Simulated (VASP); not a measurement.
A run of VASP 6.6.1:

The input INCAR:

```
SYSTEM = MgO
PREC     = Accurate       ! precision mode
ENCUT    = 520            ! plane-wave cutoff, eV
EDIFF    = 1E-6           ! SCF threshold, eV
ISMEAR   = 0              ! smearing method
SIGMA    = 0.02           ! smearing width, eV
LREAL    = .FALSE.        ! projectors in reciprocal space
LASPH    = .TRUE.         ! aspherical terms in the spheres
NELM     = 120            ! most SCF steps
ALGO     = Normal         ! electronic algorithm
ISIF     = 2              ! what is computed and relaxed
LWAVE    = .FALSE.        ! write WAVECAR
LCHARG   = .TRUE.         ! write CHGCAR
LDIPOL   = .TRUE.       
IDIPOL   = 3            
DIPOL    = 0.5 0.5 0.500
LELF     = .TRUE.         ! ELF
LVHAR    = .TRUE.       
LVACPOTAV= .TRUE.       
NBANDS   = 11             ! bands
GGA_COMPAT= .FALSE.      
NELMDL   = -8
```

File KPOINTS:

```
Automatic mesh
0
G
  9 9 1
  0 0 0
```

File POSCAR:

```
MgO
1.0
    3.2080000000      0.0000000000      0.0000000000
   -1.6040000000      2.7782094953      0.0000000000
    0.0000000000      0.0000000000     28.0000000000
Mg O
1 1
Direct
    0.3333333333      0.6666666667      0.5178571429
    0.6666666667      0.3333333333      0.4821428571
```

Potentials or basis: VASP PAW LDA potentials, release 64 (Mg, O).

The run is started by

```console
$ cat potpaw_LDA.64/Mg/POTCAR potpaw_LDA.64/O/POTCAR > POTCAR
$ mpirun -np 1 vasp_std > vasp.out
```

Hardware: 1 thread of Intel(R) Xeon(R) Platinum 8559C (Emerald Rapids), with other jobs on the host.

**Question.** Estimate the wall time of this run.

**Answer.** Run time: 47 s on 1 thread of Intel(R) Xeon(R) Platinum 8559C (Emerald Rapids), with other jobs on the host, peak memory 0.26 GiB. Counts: scf iterations 29, k points 12.
